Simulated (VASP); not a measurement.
Write the native input for VASP 6.6.1 that does the following.

```yaml
Task: relaxation of cell and atoms
Functional: PBE
Potentials_or_basis: VASP PAW PBE potentials, release 64 (La, P, Se)
Cutoff: 500 eV
k_mesh: 6 × 6 × 6
Occupations: gaussian, width 0.02 eV
Spin: no spin polarisation
Dipole_correction: no
Further_INCAR_settings: ALGO = Normal; EDIFF = 1e-07; IBRION = 2; EDIFFG = -0.01; NSW = 100; ISIF = 3
```

The structure of LaPSe4 lies in POSCAR:

```
LaPSe4
1.0
   -3.4185290853      3.4185290853      3.6844332758
    3.4185290853     -3.4185290853      3.6844332758
    3.4185290853      3.4185290853     -3.6844332758
La P Se
1 1 4
Direct
    0.0000000000      0.0000000000      0.0000000000
    0.2500000000      0.7500000000      0.5000000000
    0.3568831713      0.4603662271      0.6076025300
    0.5396337729      0.1472363029      0.8965169442
    0.8527636971      0.7492806413      0.3923974700
    0.2507193587      0.6431168287      0.1034830558
```

The cell was built from a structure type or drawn by symmetry, and may not be a known phase.

One way to write it, as run:

INCAR

```
SYSTEM = LaPSe4
  PREC = Accurate
  ENCUT = 500
  EDIFF = 1E-7
  ISMEAR = 0
  SIGMA = 0.02
  LREAL = .False.
  LASPH = .True.
  NELM = 200
  ALGO = Normal
  ISIF = 3
  LWAVE = .False.
  LCHARG = .False.
  GGA = PE
  IBRION = 2
  NSW = 100
  EDIFFG = -0.01
  GGA_COMPAT = .False.
  NELMIN = 4
  LMAXMIX = 6
```

KPOINTS

```
regular mesh
0
Gamma
  6 6 6
  0 0 0
```

Potentials or basis: VASP PAW PBE potentials, release 64 (La, P, Se).

The run is started by

```bash
$ cat potpaw_PBE.64/La/POTCAR potpaw_PBE.64/P/POTCAR potpaw_PBE.64/Se/POTCAR > POTCAR
$ mpirun -np 1 vasp_std > vasp.out
```

It gave:

```yaml
Relaxed_volume: 28.42 Å³/atom
Relaxed_cell: a = 6.055 Å, b = 6.055 Å, c = 6.055 Å, α = 110.94°, β = 110.94°, γ = 106.56°
Space_group_after_relaxing_to_0.1_Å: I-4 (No. 82)
Energy_gained_by_relaxing: 0.5 meV/atom
Ionic_steps: 13
Pressure_after_relaxing: 0.0 GPa
Largest_force_after_relaxing: 0.009 eV/Å
Band_gap_on_the_k_mesh: 0.86 eV (least direct gap 1.50 eV)
```

Caveat: spin-orbit coupling is left out, which moves the levels of the heavy elements.

Run time: 38 min on 1 thread of Intel Xeon 8259CL, on a shared host, peak memory 0.47 GiB.
